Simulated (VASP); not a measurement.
# V (P6_3/mmc) in VASP: a series of runs

V is run at these levels: r2SCAN; tasks: single point, relaxation of cell and atoms.

All numbers are computed with VASP 6.6.1; they aren't measurements. Logs are shortened: lines on timing, memory, paths and dates and some standing lists are left out, and cuts for length are marked.

**1. The cell of the first run**

The structure is hexagonal, space group P6_3/mmc (No. 194). Conventional cell: a = 2.601 Å, b = 2.601 Å, c = 4.663 Å, α = 90.00°, β = 90.00°, γ = 120.00°. Within 3.4 Å of V (site symmetry -6m2) lie 12 V at 2.60 to 2.77 Å.

This isn't the form of V at room conditions, which is bcc.

**2. Single point, r2SCAN**

Contents of POSCAR:

```
V
1.0
    2.6010989985      0.0000000000      0.0000000000
   -1.3005494993      2.2526178105      0.0000000000
    0.0000000000      0.0000000000      4.6633048767
V
2
Direct
    0.3333333333      0.6666666667      0.2500000000
    0.6666666667      0.3333333333      0.7500000000
```

Contents of INCAR.step1:

```
  PREC = Accurate
  ENCUT = 520
  ISMEAR = -1
  SIGMA = 0.1
  LREAL = F
  LASPH = T
  NELM = 100
  NBANDS = 20
  GGA = PE
  ALGO = Normal
  EDIFF = 1E-4
  LWAVE = T
  LCHARG = F
```

Contents of INCAR.step2:

```
  PREC = Accurate
  ENCUT = 520
  EDIFF = 1E-7
  ISMEAR = -1
  SIGMA = 0.1
  LREAL = F
  LASPH = T
  NELM = 100
  ALGO = Normal
  ISIF = 2
  LWAVE = F
  LCHARG = F
  METAGGA = R2SCAN
  LMIXTAU = T
  NBANDS = 20
  ISTART = 1
```

Contents of KPOINTS:

```
Automatic mesh
0
Gamma
  23 23 11
```

Potentials or basis: VASP PAW PBE potentials, release 64 (V_sv).

The run is started by

```sh
$ cat potpaw_PBE.64/V_sv/POTCAR > POTCAR
$ cp INCAR.step1 INCAR
$ mpirun -np 1 vasp_std > vasp.out
$ cp INCAR.step2 INCAR
$ mpirun -np 1 vasp_std > vasp.out
```

OUTCAR:

```text
PREC = Accurate
   ENCUT = 520
   EDIFF = 1E-7
   ISMEAR = -1
   LREAL = F
   LASPH = T
   NELM = 100
   ISIF = 2
   METAGGA = R2SCAN
   ISTART = 1

 ion  position               nearest neighbor table
   1  0.333  0.667  0.250-   2 2.77   2 2.77   2 2.77   2 2.77   2 2.77   2 2.77
   2  0.667  0.333  0.750-   1 2.77   1 2.77   1 2.77   1 2.77   1 2.77   1 2.77

  LATTYP: Found a hexagonal cell.
 ALAT       =     2.6010989985
 C/A-ratio  =     1.7928209881

  Lattice vectors:

 A1 = (   2.6010989985,   0.0000000000,   0.0000000000)
 A2 = (  -1.3005494993,   2.2526178105,   0.0000000000)
 A3 = (   0.0000000000,   0.0000000000,   4.6633048767)

Analysis of symmetry for initial positions (statically):
=====================================================================
 Subroutine PRICEL returns:
 Original cell was already a primitive cell.

 Routine SETGRP: Setting up the symmetry group for a
 hexagonal supercell.

 Subroutine GETGRP returns: Found 24 space group operations
 (whereof 12 operations were pure point group operations)
 out of a pool of 24 trial point group operations.

The static configuration has the point symmetry D_3d.
 The point group associated with its full space group is D_6h.

Analysis of symmetry for dynamics (positions and initial velocities):
=====================================================================
 Subroutine PRICEL returns:
 Original cell was already a primitive cell.

 Routine SETGRP: Setting up the symmetry group for a
 hexagonal supercell.

 Subroutine GETGRP returns: Found 24 space group operations
 (whereof 12 operations were pure point group operations)
 out of a pool of 24 trial point group operations.

The dynamic configuration has the point symmetry D_3d.
 The point group associated with its full space group is D_6h.

 Subroutine INISYM returns: Found 24 space group operations
 (whereof 12 operations are pure point group operations),
 and found     1 'primitive' translations

----------------------------------------------------------------------------------------

                                     Primitive cell

  volume of cell :      27.3236

  direct lattice vectors                    reciprocal lattice vectors
     2.601098998  0.000000000  0.000000000     0.384452880  0.221963974  0.000000000
[... 74 lines left out ...]
   NGX,Y,Z   is equivalent  to a cutoff of  12.78, 12.78, 12.83 a.u.
   NGXF,Y,Z  is equivalent  to a cutoff of  25.57, 25.57, 25.67 a.u.
 SYSTEM =  unknown system
   PREC   = accura    normal or accurate (medium, high low for compatibility)
   ISTART =      1    job   : 0-new  1-cont  2-samecut
   ICHARG =      0    charge: 1-file 2-atom 10-const
   ISPIN  =      1    spin polarized calculation?
   LNONCOLLINEAR =      F non collinear calculations
   LSORBIT =      F    spin-orbit coupling
   LASPH  =      T    aspherical Exc in radial PAW
   ENCUT  =  520.0 eV  38.22 Ry    6.18 a.u.   4.84  4.84  8.67*2*pi/ulx,y,z
   NELM   =    100;   NELMIN=  2; NELMDL=  0     # of ELM steps
   EDIFF  = 0.1E-06   stopping-criterion for ELM
   LREAL  =      F    real-space projection
   EDIFFG = 0.1E-05   stopping-criterion for IOM
   NSW    =      0    number of steps for IOM
   IBRION =     -1    ionic relax: 0-MD 1-quasi-New 2-CG
   NFREE  =      0    steps in history (QN), initial steepest desc. (CG)
   ISIF   =      2    stress and relaxation
   ISYM   =      2    0-nonsym 1-usesym 2-fastsym
   POTIM  = 0.5000    time-step for ionic-motion
   TEBEG  =    0.0;   TEEND  =   0.0 temperature during run
   PSTRESS=    0.0 pullay stress
   NELECT =      26.0000    total number of electrons
   NUPDOWN=      -1.0000    fix difference up-down
   EMIN   =  10.00;   EMAX   =-10.00  energy-range for DOS
   EFERMI =   0.00;   METHOD = LEGACY
   ISMEAR =    -1;   SIGMA  =   0.10  broadening in eV -4-tet -1-fermi 0-gaus
   EFERMI_NEDOS =   21; number of points for ismear=-14 and -15
   IALGO  =     38    algorithm
   IMIX   =      4    mixing-type and parameters
     AMIX     =   0.40;   BMIX     =  1.00
     AMIX_MAG =   1.60;   BMIX_MAG =  1.00
  volume/ion in A,a.u.               =      13.66        92.19
  Fermi-wavevector in a.u.,A,eV,Ry     =   1.610225  3.042884 35.277516  2.592824
  Thomas-Fermi vector in A             =   2.705809
   LORBIT       =      0    0 simple, 1 ext, 2 COOP (PROOUT), +10 PAW based schemes
   METAGGA = R2SCAN    functional components
   LHFCALC =     F    Hartree Fock is set to
   AEXX    =    0.0000 exact exchange contribution
   IVDW    =     0    specifies the selected vdW correction
   LEPSILON=     F    determine dielectric tensor
   LRPA    =     F    only Hartree local field effects (RPA)
 non-spin polarized calculation
  energy-cutoff  :      520.00
  volume of cell :       27.32
 maximum number of plane-waves:       754
 NGX is ok and might be reduce to    20

 number of electron      26.0000014 magnetization

 Free energy of the ion-electron system (eV)
  ---------------------------------------------------
  ext. energy  EPLUGINS =         0.00000000
  ---------------------------------------------------
  free energy    TOTEN  =       -27.77725191 eV

  energy without entropy =      -27.66660672  energy(sigma->0) =      -27.72192931

 E-fermi :   9.8945     XC(G=0): -13.9578

 val. band max:        9.8942881368   @ k =   0.1304   0.0435   0.4545
 cond. band min:       9.9007536886   @ k =   0.0870   0.0435   0.3636
 fundamental gap:      0.0064655518
 Fermi energy:         9.8944930729

 k-point     1 :       0.0000    0.0000    0.0000
  band No.  band energies     occupation
      1     -56.7498      2.00000
      2     -56.6240      2.00000
      3     -29.7416      2.00000
      4     -29.0221      2.00000
      5     -28.9335      2.00000
      6     -28.9335      2.00000
[... 541 lines left out ...]
     19      13.1176      0.00000
     20      14.5515      0.00000

 [... further k-points ...]
[... 5 lines left out ...]
  --------------------------------------------------------------------------------------
  -------------------------------------------------------------------------------------
  Total        0.1127462      0.1127462      0.1180845     -0.0000000      0.0000000      0.0000000
  in kB        6.6111084      6.6111084      6.9241295     -0.0000000      0.0000000      0.0000000
  external PRESSURE =       6.7154487 kB  Pullay stress =       0.0000000 kB

 VOLUME and BASIS-vectors are now :
 -----------------------------------------------------------------------------
  energy-cutoff  :      520.00
  volume of cell :       27.32
      direct lattice vectors                 reciprocal lattice vectors
     2.601098998  0.000000000  0.000000000     0.384452880  0.221963974  0.000000000
    -1.300549499  2.252617810  0.000000000     0.000000000  0.443927947  0.000000000
     0.000000000  0.000000000  4.663304877     0.000000000  0.000000000  0.214440193

 POSITION                                       TOTAL-FORCE (eV/Angst)
 -----------------------------------------------------------------------------------
     -0.00000      1.50175      1.16583        -0.000000      0.000000      0.000000
      1.30055      0.75087      3.49748         0.000000     -0.000000      0.000000
 -----------------------------------------------------------------------------------
    total drift:                               -0.000000      0.000000     -0.000000

  FREE ENERGIE OF THE ION-ELECTRON SYSTEM (eV)
  ---------------------------------------------------
  free  energy   TOTEN  =       -27.7772519066 eV

  energy  without entropy=      -27.6666067155  energy(sigma->0) =      -27.72192931
```

OUTCAR.step1:

```text
PREC = Accurate
   ENCUT = 520
   ISMEAR = -1
   LREAL = F
   LASPH = T
   NELM = 100
[... 774 lines left out ...]
 -----------------------------------------------------------------------------------
     -0.00000      1.50175      1.16583         0.000000      0.000000      0.000000
      1.30055      0.75087      3.49748        -0.000000     -0.000000      0.000000
 -----------------------------------------------------------------------------------
    total drift:                               -0.000000      0.000000     -0.000000

  FREE ENERGIE OF THE ION-ELECTRON SYSTEM (eV)
  ---------------------------------------------------
  free  energy   TOTEN  =       -17.5326575186 eV

  energy  without entropy=      -17.4172503628  energy(sigma->0) =      -17.47495394
```

OSZICAR.step1:

```text
N       E                     dE             d eps       ncg     rms          rms(c)
DAV:   1     0.328382347099E+03    0.32838E+03   -0.16520E+04 13440   0.153E+03
DAV:   2    -0.104274332611E+02   -0.33881E+03   -0.33288E+03 13856   0.496E+02
DAV:   3    -0.199644087581E+02   -0.95370E+01   -0.93589E+01 14676   0.989E+01
DAV:   4    -0.200636313967E+02   -0.99223E-01   -0.98792E-01 13748   0.102E+01
DAV:   5    -0.200648379994E+02   -0.12066E-02   -0.12066E-02 14212   0.113E+00    0.250E+01
DAV:   6    -0.175909960627E+02    0.24738E+01   -0.10611E+01 13560   0.333E+01    0.271E+00
DAV:   7    -0.175500776570E+02    0.40918E-01   -0.10246E-01 13956   0.298E+00    0.128E+00
DAV:   8    -0.175326519661E+02    0.17426E-01   -0.14233E-02 13692   0.139E+00    0.139E-01
DAV:   9    -0.175326575186E+02   -0.55524E-05   -0.57991E-04 13616   0.267E-01
   1 F= -.17532658E+02 E0= -.17474954E+02  d E =-.115407E+00
```

Run time: 26 min. Hardware: 1 thread of AMD EPYC, shared host; peak memory 0.23 GiB.

Results:

| Property | Result |
| --- | --- |
| Free energy | -27.7773 eV |
| Pressure | 0.7 GPa |
| Band gap on the k mesh | zero (bands 13 and 14 overlap by 1.99 eV) |

Caveat: the PAW data sets were made with another functional, which shifts forces and pressure a little.

**3. Relaxation of cell and atoms, r2SCAN**

This run uses another cell than the first one, of 13.83 Å³/atom.

Contents of POSCAR:

```
V
1.0
    2.6940739632      0.0000000000      0.0000000000
   -1.3470369816      2.3331364918      0.0000000000
    0.0000000000      0.0000000000      4.3994227819
V
2
Direct
    0.3333333333      0.6666666667      0.2500000000
    0.6666666667      0.3333333333      0.7500000000
```

Contents of INCAR.step1:

```
SYSTEM = V
PREC = Accurate ; ENCUT = 600
ISMEAR = -1 ; SIGMA = 0.1
LREAL = .FALSE. ; LASPH = .TRUE.
NELM = 100 ; GGA = PE
ALGO = Normal ; EDIFF = 1E-4
LWAVE = .TRUE. ; LCHARG = .FALSE.
```

Contents of INCAR.step2:

```
SYSTEM = V
PREC = Accurate ; ENCUT = 600
EDIFF = 1E-6 ; ISMEAR = -1
SIGMA = 0.1 ; LREAL = .FALSE.
LASPH = .TRUE. ; NELM = 100
ALGO = Normal ; ISIF = 3
LWAVE = .FALSE. ; LCHARG = .FALSE.
METAGGA = R2SCAN ; LMIXTAU = .TRUE.
IBRION = 2 ; NSW = 80
EDIFFG = -0.01 ; ISTART = 1
```

Contents of KPOINTS:

```
Automatic mesh
0
G
  13 13 7
  0 0 0
```

Potentials or basis: VASP PAW PBE potentials, release 64 (V_sv).

The run is started by

```sh
$ cat potpaw_PBE.64/V_sv/POTCAR > POTCAR
$ cp INCAR.step1 INCAR
$ mpirun -np 1 vasp_std > vasp.out
$ cp INCAR.step2 INCAR
$ mpirun -np 1 vasp_std > vasp.out
```

It took 45 min on 1 thread of AMD EPYC, shared host; peak memory 0.16 GiB.

The run converged. Its results:

```yaml
Free_energy: -27.7797 eV
Relaxed_volume: 13.70 Å³/atom
Relaxed_cell: a = 2.604 Å, b = 2.604 Å, c = 4.668 Å, α = 90.00°, β = 90.00°, γ = 120.00°
Space_group_after_relaxing_to_0.1_Å: P6_3/mmc (No. 194)
Energy_gained_by_relaxing: 39.3 meV/atom
Ionic_steps: 8
Pressure_after_relaxing: 0.0 GPa
Band_gap_on_the_k_mesh: zero (bands 13 and 14 overlap by 1.73 eV)
```

Step by step:
| step | energy change (eV) | largest force (eV/Å) | pressure (GPa) | volume (Å³) |
| --- | --- | --- | --- | --- |
| 1 | 0.0000 | 0.0000 | -1.22 | 27.65 |
| 2 | -0.0553 | 0.0000 | 1.48 | 27.21 |
| 3 | -0.0708 | 0.0000 | 3.79 | 26.87 |
| 4 | -0.0637 | 0.0000 | -4.19 | 28.09 |
| 5 | -0.0786 | 0.0000 | 0.19 | 27.38 |
| 6 | -0.0786 | 0.0000 | 0.32 | 27.36 |
| 7 | -0.0787 | 0.0000 | -0.08 | 27.42 |
| 8 | -0.0787 | 0.0000 | 0.03 | 27.40 |

Final structure:
```cif
data_structure
_symmetry_space_group_name_H-M 'P 1'
_symmetry_Int_Tables_number 1
_cell_length_a 2.6035
_cell_length_b 2.6035
_cell_length_c 4.6683
_cell_angle_alpha 90.000
_cell_angle_beta 90.000
_cell_angle_gamma 120.000
_cell_volume 27.40
loop_
_atom_site_label
_atom_site_type_symbol
_atom_site_fract_x
_atom_site_fract_y
_atom_site_fract_z
_atom_site_occupancy
V1 V 0.33333 0.66667 0.25000 1
V2 V 0.66667 0.33333 0.75000 1
```

Levels at points of the mesh, in eV from the Fermi level:
```csv
k point,band 10,band 11,band 12,band 13,band 14,band 15,band 16,band 17
"(0.00, 0.00, 0.00)",-3.72,-0.59,-0.38,0.37,0.37,0.72,0.72,2.03
```

Caveat: the PAW data sets were made with another functional, which shifts forces and pressure a little.

The gap in the log of VASP goes by the Fermi energy; the results here count the filled bands.